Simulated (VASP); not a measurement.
Set up this calculation in VASP 6.6.1, as the native input.

```
Task                   : single point
Functional             : PBEsol
Potentials or basis    : VASP PAW PBE potentials, release 64 (Be, C)
Cutoff                 : 520 eV
k mesh                 : 1 × 1 × 1, shifted
Occupations            : fermi-dirac, width 0.05 eV
Spin                   : no spin polarisation
Dipole correction      : no
Further INCAR settings : LREAL = Auto; ALGO = Normal; EDIFF = 1e-06; NBANDS = 184; ISYM = -1
```

The structure of Be64C33 (a cell with a defect) lies in POSCAR:

```
Be64C33
1.0
    8.6212760000      0.0000000000      0.0000000000
    0.0000000000      8.6212760000      0.0000000000
    0.0000000000      0.0000000000      8.6212760000
Be C
64 33
Direct
    0.3756420000      0.1247730000      0.1220060000
    0.3469410000      0.1385200000      0.6389690000
    0.3753820000      0.6234180000      0.1253050000
    0.3761890000      0.6271640000      0.6278400000
    0.8747750000      0.1204430000      0.1229280000
    0.8704540000      0.1197570000      0.6234750000
    0.8757200000      0.6214470000      0.1253930000
    0.8785990000      0.6180500000      0.6237940000
    0.1236990000      0.3734750000      0.1253440000
    0.1203450000      0.3763030000      0.6237450000
    0.1256560000      0.8731290000      0.1252890000
    0.1296160000      0.8739260000      0.6277820000
    0.6227030000      0.3726030000      0.1228580000
    0.6220500000      0.3681730000      0.6234680000
    0.6269780000      0.8734380000      0.1221280000
    0.6408160000      0.8445460000      0.6391280000
    0.1184670000      0.1258360000      0.3762960000
    0.1220070000      0.1228350000      0.8768160000
    0.1267170000      0.6244390000      0.3749040000
    0.1256260000      0.6233470000      0.8754640000
    0.6133460000      0.1116180000      0.3741770000
    0.6227770000      0.1204870000      0.8763810000
    0.6280990000      0.6162810000      0.3763460000
    0.6251110000      0.6196850000      0.8768920000
    0.1237900000      0.1242590000      0.1253430000
    0.1147100000      0.1246650000      0.6252120000
    0.1260870000      0.6238460000      0.1256310000
    0.1268110000      0.6245280000      0.6259690000
    0.6256850000      0.1234900000      0.1252310000
    0.6231790000      0.1209370000      0.6301790000
    0.6264960000      0.6215940000      0.1253970000
    0.6269520000      0.6123790000      0.6252870000
    0.3723650000      0.3823860000      0.3751200000
    0.3728070000      0.3731800000      0.8750090000
    0.3761150000      0.8738430000      0.3701950000
    0.3736050000      0.8712810000      0.8751570000
    0.8725060000      0.3702360000      0.3744320000
    0.8732170000      0.3709210000      0.8747740000
    0.8845860000      0.8701000000      0.3752030000
    0.8755050000      0.8705050000      0.8750660000
    0.3741990000      0.3750840000      0.1235190000
    0.3712070000      0.3785000000      0.6240600000
    0.3765140000      0.8742820000      0.1240060000
    0.3859590000      0.8831990000      0.6261980000
    0.8736800000      0.3714210000      0.1249400000
    0.8725970000      0.3703190000      0.6254980000
    0.8772800000      0.8719350000      0.1235930000
    0.8808370000      0.8689210000      0.6241130000
    0.3585050000      0.1501980000      0.3612760000
    0.3723030000      0.1213420000      0.8782700000
    0.3772620000      0.6266050000      0.3769350000
    0.3766070000      0.6221680000      0.8775450000
    0.8696840000      0.1208360000      0.3726210000
    0.8736350000      0.1216340000      0.8751130000
    0.8789680000      0.6184580000      0.3766660000
    0.8756070000      0.6212910000      0.8750660000
    0.1207220000      0.3767050000      0.3766130000
    0.1235800000      0.3733270000      0.8750200000
    0.1288380000      0.8750010000      0.3769260000
    0.1245200000      0.8743210000      0.8774750000
    0.6231270000      0.3676320000      0.3725640000
    0.6239250000      0.3713490000      0.8750980000
    0.6523640000      0.8562610000      0.3614160000
    0.6236510000      0.8699970000      0.8783950000
    0.9996470000      0.9973810000      0.0002050000
    0.9996460000      0.9973840000      0.5002040000
    0.9996500000      0.4973860000      0.0002050000
    0.9996590000      0.4973810000      0.5002040000
    0.4996430000      0.9973870000      0.0001950000
    0.4445080000      0.0530230000      0.5001160000
    0.4996550000      0.4973830000      0.0002030000
    0.4996540000      0.4973910000      0.5002000000
    0.2481000000      0.2489200000      0.0001700000
    0.2379890000      0.2590580000      0.5001640000
    0.2507700000      0.7485130000      0.0013590000
    0.2541960000      0.7518780000      0.5012690000
    0.7485270000      0.2462550000      0.9990390000
    0.7451130000      0.2428950000      0.4991270000
    0.7511980000      0.7458480000      0.0002400000
    0.7613230000      0.7357020000      0.5002470000
    0.2496370000      0.0005030000      0.2497810000
    0.2449860000      0.9986690000      0.7563790000
    0.2498830000      0.5006580000      0.2501540000
    0.2492350000      0.4992670000      0.7508600000
    0.7543040000      0.9961110000      0.2440160000
    0.7496610000      0.9942660000      0.7506120000
    0.7500720000      0.4955040000      0.2495460000
    0.7494300000      0.4941040000      0.7502530000
    0.9977190000      0.2478030000      0.2495240000
    0.9964000000      0.2471140000      0.7502190000
    0.0028970000      0.7476530000      0.2501920000
    0.0015890000      0.7469570000      0.7508800000
    0.4983380000      0.2522250000      0.2438880000
    0.4965780000      0.2474080000      0.7506170000
    0.5027150000      0.7473660000      0.2497820000
    0.5009720000      0.7425460000      0.7565260000
    0.5548420000      0.9417220000      0.5002260000
```

These files were run (other wordings do the same):

INCAR

```
  ALGO = Normal
  EDIFF = 1E-6
  ENCUT = 520
  GGA = PS
  GGA_COMPAT = F
  ISIF = 2
  ISMEAR = -1
  ISYM = -1
  LASPH = T
  LCHARG = F
  LREAL = Auto
  LWAVE = F
  NBANDS = 184
  NELM = 120
  PREC = Accurate
  SIGMA = 0.05
```

KPOINTS

```
explicit points
1
Reciprocal
  0.25000000   0.25000000   0.25000000 1
```

Potentials or basis: VASP PAW PBE potentials, release 64 (Be, C).

Command:

```sh
$ cat potpaw_PBE.64/Be/POTCAR potpaw_PBE.64/C/POTCAR > POTCAR
$ mpirun -np 1 vasp_std > vasp.out
```

It gave:

```yaml
Pressure: 4.9 GPa
Largest_force: 0.075 eV/Å
Band_gap_on_the_k_mesh: 0.74 eV
```

Caveat: the PAW data sets were made with another functional, which shifts forces and pressure a little.

Wall time 12 min on 1 thread of Intel Xeon 8259CL, on a shared host, peak memory 0.59 GiB.
